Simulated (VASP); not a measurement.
The system is CsH4.

```
Cs H
1.0
     3.79936    0.00000    0.00000
    -1.89968    3.29034    0.00000
     0.00000    0.00000    7.71305
Cs H
1 4
Cartesian
  0.0000 0.0000 4.5814
  1.8997 0.0000 1.7371
  -0.9498 1.6452 1.7371
  0.9498 1.6452 1.7371
  0.0000 0.0000 1.9653
```

The cell was generated, and may not be a known phase.

```yaml
Program: VASP 6.6.1
Task: relaxation of cell and atoms
Functional: PBE
Potentials_or_basis: VASP PAW PBE potentials, release 64 (Cs_sv, H)
Cutoff: 600 eV
k_mesh: 6 × 6 × 2
Occupations: gaussian, width 0.1 eV
Spin: no spin polarisation
```

At the start: pressure -3.6 GPa; volume 19.28 Å³/atom.

Q: Where does the relaxation end?

A: Over 30 steps the energy falls by 230.1 meV/atom and the volume is 11.37 Å³/atom (-41.0 %); space group P6mm (No. 183, to 0.1 Å) before, P6/mmm (No. 191, to 0.1 Å).

The path:
```tsv
step	energy change (eV)	largest force (eV/Å)	pressure (GPa)	volume (Å³)
1	0.0000	0.6563	-3.64	96.42
2	-0.2106	0.6542	-3.45	90.42
3	-0.6221	1.0837	-0.67	73.86
4	-0.6266	1.3179	1.15	69.19
5	-0.6348	1.2124	0.28	71.15
6	-0.7543	0.4760	0.78	67.91
7	-0.7674	0.1684	1.19	66.30
8	-0.8035	0.1780	0.18	67.49
9	-0.8259	0.1966	-1.41	70.12
10	-0.8631	0.3672	-1.24	68.09
11	-0.9254	0.9885	0.43	61.78
12	-0.9378	0.9245	0.45	61.33
13	-0.9607	0.7163	0.67	59.97
14	-0.9022	0.9536	1.91	57.22
15	-0.9583	0.6997	0.77	59.60
16	-0.9581	0.6126	0.90	59.14
17	-0.9788	0.5047	0.63	59.25
18	-1.0245	0.4727	-0.05	59.60
19	-1.0563	0.5176	-1.11	60.26
20	-1.0752	0.4297	-0.99	59.77
21	-1.1137	0.1235	-0.59	58.33
22	-1.0845	0.7387	0.94	55.50
23	-1.1214	0.2463	-0.26	57.50
24	-1.1216	0.2693	-0.20	57.35
25	-1.1313	0.2494	0.02	56.86
26	-1.1426	0.1187	0.98	55.37
27	-1.1432	0.1595	0.73	55.69
28	-1.1491	0.0734	0.23	56.38
29	-1.1493	0.0996	0.14	56.52
30	-1.1504	0.0360	-0.06	56.85
```

Final structure:
```
Cs H
1.0
     3.59038    0.00000    0.00000
    -1.79519    3.10936    0.00000
     0.00000    0.00000    5.09195
Cs H
1 4
Direct
  0.00000 0.00000 0.70197
  0.50000 0.00000 0.20668
  0.00000 0.50000 0.20668
  0.50000 0.50000 0.20668
  0.00000 0.00000 0.20242
```

Caveat: the k points lie up to 0.62 Å⁻¹ apart in the final cell, too coarse for converged energies and pressures of a metal; the volume moved by over 15 % at a fixed basis, so the end points are rough; an odd number of electrons without spin polarisation forces a metal; a magnetic or distorted state may lie lower.

The PBE cell relaxation behind this (5 atoms in its input) took 3.5 min of wall time on one MPI rank of Intel Xeon 6975P-C (Granite Rapids). Command: `mpirun -np 1 vasp_std > vasp.out`. The host was shared with other jobs.
